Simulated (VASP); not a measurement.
# TaN (P2_1) in VASP: a series of runs

The runs below take TaN through single point, with PBE.

Program: VASP 6.6.1. These are calculated values, not measurements. Logs are shortened: lines on timing, memory, paths and dates and some standing lists are left out, and cuts for length are marked.

## Step 1: The cell of the first run

Symmetry: P2_1, No. 4, monoclinic system. The conventional cell has a = 2.917 Å, b = 5.914 Å, c = 2.917 Å, α = 90.00°, β = 120.00°, γ = 90.00°. Within 2.8 Å of Ta (site symmetry 1) lie 6 N at 2.14 to 2.35 Å. N (site symmetry 1) has 6 Ta at 2.14 to 2.35 Å within 2.8 Å.

## Step 2: Single point, PBE (atoms displaced along several vibrational modes)

INCAR reads:

```
SYSTEM = TaN
PREC = Accurate ; ENCUT = 520
EDIFF = 1E-7 ; ISMEAR = 0
SIGMA = 0.15 ; LREAL = .False.
LASPH = .True. ; NELM = 60
ALGO = Normal ; ISIF = 2
LWAVE = .False. ; LCHARG = .True.
GGA = PE ; LELF = .True.
LVHAR = .True. ; NBANDS = 24
```

KPOINTS reads:

```
Automatic mesh
0
Gamma
  15 15 8
  0 0 0
```

POSCAR reads:

```
TaN
1.0
    2.9168996769      0.0000000000      0.0000000000
   -1.4584498385      2.5261092205      0.0000000000
    0.0000000000      0.0000000000      5.9142266377
Ta N
2 2
Direct
   -0.0540762605     -0.0395865702      0.0000000000
    0.0540762605      0.0395865702      0.5000000000
    0.3333333333      0.6666666667      0.2500000000
    0.6666666667      0.3333333333      0.7500000000
```

Potentials or basis: VASP PAW PBE potentials, release 64 (Ta_pv, N).

Run with:

```console
cat potpaw_PBE.64/Ta_pv/POTCAR potpaw_PBE.64/N/POTCAR > POTCAR
mpirun -np 1 vasp_std > vasp.out
```

OUTCAR:

```text
SYSTEM = TaN
   PREC = Accurate
   ENCUT = 520
   EDIFF = 1E-7
   ISMEAR = 0
   LREAL = .False.
   LASPH = .True.
   NELM = 60
   ISIF = 2
   GGA = PE

 ion  position               nearest neighbor table
   1  0.946  0.960  0.000-   3 2.14   4 2.17   4 2.22   3 2.27   3 2.32   4 2.35   2 2.97   2 2.97

   2  0.054  0.040  0.500-   4 2.14   3 2.17   3 2.22   4 2.27   4 2.32   3 2.35   1 2.97   1 2.97

   3  0.333  0.667  0.250-   1 2.14   2 2.17   2 2.22   1 2.27   1 2.32   2 2.35
   4  0.667  0.333  0.750-   2 2.14   1 2.17   1 2.22   2 2.27   2 2.32   1 2.35

  LATTYP: Found a hexagonal cell.
 ALAT       =     2.9168996769
 C/A-ratio  =     2.0275728660

  Lattice vectors:

 A1 = (   2.9168996769,   0.0000000000,   0.0000000000)
 A2 = (  -1.4584498385,   2.5261092205,   0.0000000000)
 A3 = (   0.0000000000,   0.0000000000,   5.9142266377)

Analysis of symmetry for initial positions (statically):
=====================================================================
 Subroutine PRICEL returns:
 Original cell was already a primitive cell.

 Routine SETGRP: Setting up the symmetry group for a
 hexagonal supercell.

 Subroutine GETGRP returns: Found  2 space group operations
 (whereof  1 operations were pure point group operations)
 out of a pool of 24 trial point group operations.

The static configuration has the point symmetry C_1 .
 The point group associated with its full space group is C_2 .

Analysis of symmetry for dynamics (positions and initial velocities):
=====================================================================
 Subroutine PRICEL returns:
 Original cell was already a primitive cell.

 Routine SETGRP: Setting up the symmetry group for a
 hexagonal supercell.

 Subroutine GETGRP returns: Found  2 space group operations
 (whereof  1 operations were pure point group operations)
 out of a pool of 24 trial point group operations.

The dynamic configuration has the point symmetry C_1 .
 The point group associated with its full space group is C_2 .

 Subroutine INISYM returns: Found  2 space group operations
 (whereof  1 operations are pure point group operations),
 and found     1 'primitive' translations

----------------------------------------------------------------------------------------

                                     Primitive cell

  volume of cell :      43.5784

  direct lattice vectors                    reciprocal lattice vectors
     2.916899677  0.000000000  0.000000000     0.342829754  0.197932851  0.000000000
    -1.458449838  2.526109220  0.000000000     0.000000000  0.395865702  0.000000000
     0.000000000  0.000000000  5.914226638     0.000000000  0.000000000  0.169083815

  length of vectors
     2.916899677  2.916899677  5.914226638     0.395865702  0.395865702  0.169083815

  position of ions in fractional coordinates (direct lattice)
     0.945923740  0.960413430  0.000000000
     0.054076260  0.039586570  0.500000000
     0.333333333  0.666666667  0.250000000
     0.666666667  0.333333333  0.750000000

  ion indices of the primitive-cell ions
   primitive index   ion index
                 1           1
                 2           2
                 3           3
                 4           4

----------------------------------------------------------------------------------------

 KPOINTS: Automatic mesh

Automatic generation of k-mesh.
 Grid dimensions read from file:
 generate k-points for:   15   15    8

 Generating k-lattice:

  Cartesian coordinates                     Fractional coordinates (reciprocal lattice)
     0.022855317  0.013195523  0.000000000     0.066666667  0.000000000  0.000000000
     0.000000000  0.026391047  0.000000000     0.000000000  0.066666667  0.000000000
     0.000000000  0.000000000  0.021135477     0.000000000  0.000000000  0.125000000

  Length of vectors
     0.026391047  0.026391047  0.021135477

  Shift w.r.t. Gamma in fractional coordinates (k-lattice)
     0.000000000  0.000000000  0.000000000

 Subroutine IBZKPT returns following result:
 ===========================================

 Found    565 irreducible k-points:

 Following reciprocal coordinates:
            Coordinates               Weight
  0.000000  0.000000  0.000000      1.000000
  0.066667 -0.000000  0.000000      2.000000
  0.000000  0.066667  0.000000      2.000000
 -0.066667  0.066667  0.000000      2.000000
  0.133333 -0.000000  0.000000      2.000000
  0.000000  0.133333  0.000000      2.000000
[... 16 lines left out ...]
  0.066667  0.066667  0.000000      2.000000
 -0.066667  0.133333  0.000000      2.000000
 [... further k-points ...]
   k-points           NKPTS =    565   k-points in BZ     NKDIM =    565   number of bands    NBANDS=     24
   number of dos      NEDOS =    301   number of ions     NIONS =      4
   total plane-waves  NPLWV =  27648
   dimension x,y,z NGX =    24 NGY =   24 NGZ =   48
   dimension x,y,z NGXF=    48 NGYF=   48 NGZF=   96
   ions per type =               2   2
   NGX,Y,Z   is equivalent  to a cutoff of  13.68, 13.68, 13.49 a.u.
   NGXF,Y,Z  is equivalent  to a cutoff of  27.36, 27.36, 26.99 a.u.
 SYSTEM =  TaN
   PREC   = accura    normal or accurate (medium, high low for compatibility)
   ISTART =      0    job   : 0-new  1-cont  2-samecut
   ICHARG =      2    charge: 1-file 2-atom 10-const
   ISPIN  =      1    spin polarized calculation?
   LNONCOLLINEAR =      F non collinear calculations
   LSORBIT =      F    spin-orbit coupling
   LASPH  =      T    aspherical Exc in radial PAW
   ENCUT  =  520.0 eV  38.22 Ry    6.18 a.u.   5.42  5.42 11.00*2*pi/ulx,y,z
   NELM   =     60;   NELMIN=  2; NELMDL= -5     # of ELM steps
   EDIFF  = 0.1E-06   stopping-criterion for ELM
   LREAL  =      F    real-space projection
   EDIFFG = 0.1E-05   stopping-criterion for IOM
   NSW    =      0    number of steps for IOM
   IBRION =     -1    ionic relax: 0-MD 1-quasi-New 2-CG
   NFREE  =      0    steps in history (QN), initial steepest desc. (CG)
   ISIF   =      2    stress and relaxation
   ISYM   =      2    0-nonsym 1-usesym 2-fastsym
   POTIM  = 0.5000    time-step for ionic-motion
   TEBEG  =    0.0;   TEEND  =   0.0 temperature during run
   PSTRESS=    0.0 pullay stress
   NELECT =      32.0000    total number of electrons
   NUPDOWN=      -1.0000    fix difference up-down
   EMIN   =  10.00;   EMAX   =-10.00  energy-range for DOS
   EFERMI =   0.00;   METHOD = LEGACY
   ISMEAR =     0;   SIGMA  =   0.15  broadening in eV -4-tet -1-fermi 0-gaus
   EFERMI_NEDOS =   21; number of points for ismear=-14 and -15
   IALGO  =     38    algorithm
   IMIX   =      4    mixing-type and parameters
     AMIX     =   0.40;   BMIX     =  1.00
     AMIX_MAG =   1.60;   BMIX_MAG =  1.00
  volume/ion in A,a.u.               =      10.89        73.52
  Fermi-wavevector in a.u.,A,eV,Ry     =   1.476956  2.791043 29.679746  2.181400
  Thomas-Fermi vector in A             =   2.591419
   LORBIT       =      0    0 simple, 1 ext, 2 COOP (PROOUT), +10 PAW based schemes
   GGA     = PE    functional components
   LHFCALC =     F    Hartree Fock is set to
   AEXX    =    0.0000 exact exchange contribution
   IVDW    =     0    specifies the selected vdW correction
   LEPSILON=     F    determine dielectric tensor
   LRPA    =     F    only Hartree local field effects (RPA)
 non-spin polarized calculation
 Gauss-broadening in eV      SIGMA  =   0.15
  energy-cutoff  :      520.00
  volume of cell :       43.58
 maximum number of plane-waves:      1221
 NGX is ok and might be reduce to    24

 number of electron      32.0000001 magnetization

 Free energy of the ion-electron system (eV)
  ---------------------------------------------------
  ext. energy  EPLUGINS =         0.00000000
  ---------------------------------------------------
  free energy    TOTEN  =       -43.76780401 eV

  energy without entropy =      -43.75370738  energy(sigma->0) =      -43.76075569

 E-fermi :   8.1824     XC(G=0): -13.2812

 val. band max:        8.1766289100   @ k =   0.0667   0.0667   0.1250
 cond. band min:       8.1846938286   @ k =  -0.0667   0.1333   0.0000
 fundamental gap:      0.0080649186
 Fermi energy:         8.1824160988

 k-point     1 :       0.0000    0.0000    0.0000
  band No.  band energies     occupation
      1     -27.4335      2.00000
      2     -26.7072      2.00000
      3     -26.4363      2.00000
      4     -26.4291      2.00000
      5     -26.3873      2.00000
      6     -26.3727      2.00000
[... 16 lines left out ...]
     23      12.3168      0.00000
     24      14.0042      0.00000

 k-point     2 :       0.0667   -0.0000    0.0000
  band No.  band energies     occupation
      1     -27.4219      2.00000
      2     -26.7008      2.00000
      3     -26.4871      2.00000
      4     -26.4404      2.00000
      5     -26.4330      2.00000
      6     -26.3836      2.00000
[... 16 lines left out ...]
     23      12.2746      0.00000
     24      13.8722      0.00000

 k-point     3 :       0.0000    0.0667    0.0000
  band No.  band energies     occupation
      1     -27.4220      2.00000
      2     -26.7007      2.00000
      3     -26.4841      2.00000
      4     -26.4434      2.00000
      5     -26.4278      2.00000
      6     -26.3889      2.00000
[... 16 lines left out ...]
     23      12.3322      0.00000
     24      13.8779      0.00000

 k-point     4 :      -0.0667    0.0667    0.0000
  band No.  band energies     occupation
      1     -27.4221      2.00000
      2     -26.7006      2.00000
      3     -26.4809      2.00000
      4     -26.4466      2.00000
      5     -26.4209      2.00000
      6     -26.3960      2.00000
[... 16 lines left out ...]
     23      12.3424      0.00000
     24      13.8868      0.00000

 k-point     5 :       0.1333   -0.0000    0.0000
  band No.  band energies     occupation
      1     -27.3888      2.00000
      2     -26.6832      2.00000
      3     -26.6289      2.00000
      4     -26.5624      2.00000
      5     -26.4713      2.00000
      6     -26.4123      2.00000
[... 16 lines left out ...]
     23      12.5527      0.00000
     24      13.7258      0.00000

 k-point     6 :       0.0000    0.1333    0.0000
  band No.  band energies     occupation
      1     -27.3892      2.00000
      2     -26.6826      2.00000
      3     -26.6258      2.00000
      4     -26.5567      2.00000
      5     -26.4743      2.00000
      6     -26.4186      2.00000
[... 16 lines left out ...]
     23      12.5738      0.00000
     24      13.7004      0.00000
[... 379 lines left out ...]
 k-point    21 :       0.0000    0.4667    0.0000
  band No.  band energies     occupation
      1     -27.5064      2.00000
      2     -27.3748      2.00000
      3     -27.1597      2.00000
      4     -26.6763      2.00000
      5     -26.6095      2.00000
      6     -26.5580      2.00000
[... 16 lines left out ...]
     23      14.7221      0.00000
     24      15.2739      0.00000

 k-point    22 :      -0.4667    0.4667    0.0000
  band No.  band energies     occupation
      1     -27.5050      2.00000
      2     -27.3695      2.00000
      3     -27.1620      2.00000
      4     -26.6787      2.00000
      5     -26.6169      2.00000
      6     -26.5538      2.00000
[... 16 lines left out ...]
     23      14.8900      0.00000
     24      15.0295      0.00000

 k-point    23 :       0.0667    0.0667    0.0000
  band No.  band energies     occupation
      1     -27.3995      2.00000
      2     -26.6888      2.00000
      3     -26.5820      2.00000
      4     -26.5189      2.00000
      5     -26.4630      2.00000
      6     -26.4050      2.00000
[... 16 lines left out ...]
     23      12.3336      0.00000
     24      13.6947      0.00000

 k-point    24 :      -0.0667    0.1333    0.0000
  band No.  band energies     occupation
      1     -27.4001      2.00000
      2     -26.6881      2.00000
      3     -26.5753      2.00000
      4     -26.5076      2.00000
      5     -26.4693      2.00000
      6     -26.4172      2.00000
[... 16 lines left out ...]
     23      12.5460      0.00000
     24      13.6844      0.00000

 [... further k-points ...]

------------------------ aborting loop because EDIFF is reached ----------------------------------------

  FORCE on cell =-STRESS in cart. coord.  units (eV):
  Direction    XX          YY          ZZ          XY          YZ          ZX
  --------------------------------------------------------------------------------------
  -------------------------------------------------------------------------------------
  Total        0.7901342      0.7964769      1.5201272      0.2067744      0.0000000      0.0000000
  in kB       29.0495792     29.2827735     55.8880456      7.6021375      0.0000000      0.0000000
  external PRESSURE =      38.0734661 kB  Pullay stress =       0.0000000 kB

 VOLUME and BASIS-vectors are now :
 -----------------------------------------------------------------------------
  energy-cutoff  :      520.00
  volume of cell :       43.58
      direct lattice vectors                 reciprocal lattice vectors
     2.916899677  0.000000000  0.000000000     0.342829754  0.197932851  0.000000000
    -1.458449838  2.526109220  0.000000000     0.000000000  0.395865702  0.000000000
     0.000000000  0.000000000  5.914226638     0.000000000  0.000000000  0.169083815

 POSITION                                       TOTAL-FORCE (eV/Angst)
 -----------------------------------------------------------------------------------
      1.35845      2.42611      0.00000         1.281972      1.283049     -0.019215
      0.10000      0.10000      2.95711        -1.281972     -1.283049     -0.019215
     -0.00000      1.68407      1.47856        -0.105741     -0.000016      0.019215
      1.45845      0.84204      4.43567         0.105741      0.000016      0.019215
 -----------------------------------------------------------------------------------
    total drift:                                0.000000      0.000000     -0.000002

  FREE ENERGIE OF THE ION-ELECTRON SYSTEM (eV)
  ---------------------------------------------------
  free  energy   TOTEN  =       -43.7678040059 eV

  energy  without entropy=      -43.7537073776  energy(sigma->0) =      -43.76075569
```

Wall time 5.5 min (1 thread of AMD EPYC 9R45 (Zen 5), shared host); peak memory 0.55 GiB.

What came out:

```
Free energy            : -43.7678 eV
Pressure               : 3.8 GPa
Largest force          : 1.814 eV/Å
Band gap on the k mesh : zero (bands 16 and 17 overlap by 0.80 eV)
```

Forces on the atoms (eV/Å):
```
Ta   1.282  1.283 -0.019
Ta  -1.282 -1.283 -0.019
N   -0.106  0.000  0.019
N    0.106  0.000  0.019
```

Levels at points of the mesh, in eV from the Fermi level:
```tsv
k point	band 13	band 14	band 15	band 16	band 17	band 18	band 19	band 20
(0.00, 0.00, 0.00)	-3.46	-2.26	-2.20	-0.30	-0.23	0.56	0.66	2.23
(0.00, 0.00, 0.50)	-3.89	-3.89	-0.63	-0.63	0.95	0.95	0.96	0.96
```

Caveat: the cell differs from its parent crystal (atoms displaced along several vibrational modes); the cell stands under pressure; spin-orbit coupling is left out, which moves the levels of the heavy elements; forces of over 1 eV/Å act on the atoms, so gaps and moduli don't describe the material at rest.

## Step 3: Single point, PBE (atoms displaced along several vibrational modes)

INCAR reads:

```
  ALGO = Normal
  EDIFF = 1E-7
  ENCUT = 520
  GGA = PE
  ISIF = 2
  ISMEAR = 0
  LASPH = True
  LCHARG = False
  LREAL = False
  LWAVE = False
  NBANDS = 24
  NELM = 80
  PREC = Accurate
  SIGMA = 0.15
```

KPOINTS reads:

```
k-points
0
Gamma
  15 15 8
```

Changes to POSCAR since step 2:

```diff
@@ -8,4 +8,4 @@
 Direct
-   -0.0540762605     -0.0395865702      0.0000000000
-    0.0540762605      0.0395865702      0.5000000000
+   -0.0811143908     -0.0593798553      0.0000000000
+    0.0811143908      0.0593798553      0.5000000000
     0.3333333333      0.6666666667      0.2500000000
```

Potentials or basis: VASP PAW PBE potentials, release 64 (Ta_pv, N).

Run with:

```console
cat potpaw_PBE.64/Ta_pv/POTCAR potpaw_PBE.64/N/POTCAR > POTCAR
mpirun -np 1 vasp_std > vasp.out
```

Run time: 7.9 min. Hardware: 1 thread of Intel Xeon Platinum 8488C (Sapphire Rapids), shared host; peak memory 0.58 GiB.

The run converged. Its results:

| Quantity | Value |
| --- | --- |
| Free energy | -43.4557 eV |
| Pressure | 7.4 GPa |
| Largest force | 2.575 eV/Å |
| Band gap on the k mesh | zero (bands 16 and 17 overlap by 0.66 eV) |

Forces in eV/Å, atoms in the order of the input:
```
Ta   1.821  1.820 -0.063
Ta  -1.821 -1.820 -0.063
N   -0.247 -0.002  0.063
N    0.247  0.002  0.063
```

Stress tensor (GPa, compression positive):
```
 5.56  1.92  0.00
 1.92  5.57  0.00
 0.00  0.00 11.11
```

Levels at points of the mesh, in eV from the Fermi level:
| k point | band 14 | band 15 | band 16 | band 17 | band 18 | band 19 |
| --- | --- | --- | --- | --- | --- | --- |
| (0.00, 0.00, 0.00) | -2.55 | -2.43 | -0.39 | -0.23 | 0.56 | 0.78 |
| (0.00, 0.00, 0.50) | -3.93 | -0.60 | -0.60 | 0.91 | 0.91 | 0.93 |

Caveat: the cell differs from its parent crystal (atoms displaced along several vibrational modes); the stress differs along the axes, from 6 to 11 GPa; spin-orbit coupling is left out, which moves the levels of the heavy elements; forces of over 1 eV/Å act on the atoms, so gaps and moduli don't describe the material at rest.

## Step 4: Single point, PBE (atoms displaced along several vibrational modes)

INCAR reads:

```
PREC     = Accurate       # precision mode
ENCUT    = 520            # plane-wave cutoff, eV
EDIFF    = 1E-6           # SCF threshold, eV
ISMEAR   = 0              # smearing method
SIGMA    = 0.15           # smearing width, eV
LREAL    = F              # projectors in reciprocal space
LASPH    = T              # aspherical terms in the spheres
NELM     = 80             # most SCF steps
ALGO     = Normal         # electronic algorithm
ISIF     = 2              # what is computed and relaxed
LWAVE    = F              # write WAVECAR
LCHARG   = F              # write CHGCAR
GGA      = PE             # functional
NBANDS   = 24             # bands
```

KPOINTS reads:

```
Automatic mesh
0
Gamma
  15 15 8
```

Changes to POSCAR since step 3:

```diff
@@ -8,4 +8,4 @@
 Direct
-   -0.0811143908     -0.0593798553      0.0000000000
-    0.0811143908      0.0593798553      0.5000000000
+   -0.0270381303     -0.0197932851      0.0000000000
+    0.0270381303      0.0197932851      0.5000000000
     0.3333333333      0.6666666667      0.2500000000
```

Run with:

```console
cat potpaw_PBE.64/Ta_pv/POTCAR potpaw_PBE.64/N/POTCAR > POTCAR
mpirun -np 1 vasp_std > vasp.out
```

Run time: 6.8 min. Hardware: 1 thread of Intel Xeon Platinum 8488C (Sapphire Rapids), shared host; peak memory 0.57 GiB.

Results (log left out):

* Free energy: -43.9634 eV
* Pressure: 1.6 GPa
* Largest force: 0.938 eV/Å
* Band gap on the k mesh: zero (bands 16 and 17 overlap by 0.94 eV)

Forces in eV/Å, atoms in the order of the input:
```
Ta   0.663  0.663 -0.003
Ta  -0.663 -0.663 -0.003
N   -0.026  0.000  0.003
N    0.026  0.000  0.003
```

Stress tensor (GPa, compression positive):
```
1.37 0.16 0.00
0.16 1.38 0.00
0.00 0.00 1.99
```

Levels at points of the mesh, in eV from the Fermi level:
```
           k point  band 14  band 15  band 16  band 17  band 18  band 19
(0.00, 0.00, 0.00)    -2.06    -2.05    -0.25    -0.24     0.56     0.58
(0.00, 0.00, 0.50)    -3.87    -0.66    -0.66     0.97     0.97     0.97
```

Caveat: the cell differs from its parent crystal (atoms displaced along several vibrational modes); spin-orbit coupling is left out, which moves the levels of the heavy elements.

## Step 5: Summary

| cell | gap on the mesh (eV) | pressure (GPa) | largest force (eV/Å) |
| --- | --- | --- | --- |
| as given, atomic positions A | none | 3.8 | 1.81 |
| as given, atomic positions B | none | 7.4 | 2.58 |
| as given, atomic positions C | none | 1.6 | 0.94 |

Alike in all rows: task single point; level PBE; potentials or basis VASP PAW PBE potentials, release 64 (Ta_pv, N); no spin polarisation; k mesh 15 × 15 × 8; cutoff (eV) 520; smearing gaussian 0.15 eV.

Caveats: spin-orbit coupling is left out, which moves the levels of the heavy elements; forces of over 1 eV/Å act on the atoms, so gaps and moduli don't describe the material at rest (at least some runs); the cell stands under pressure (at least some runs); the stress differs along the axes, from 6 to 11 GPa (at least some runs).

Absolute energies hang on the potentials; compare differences alone.
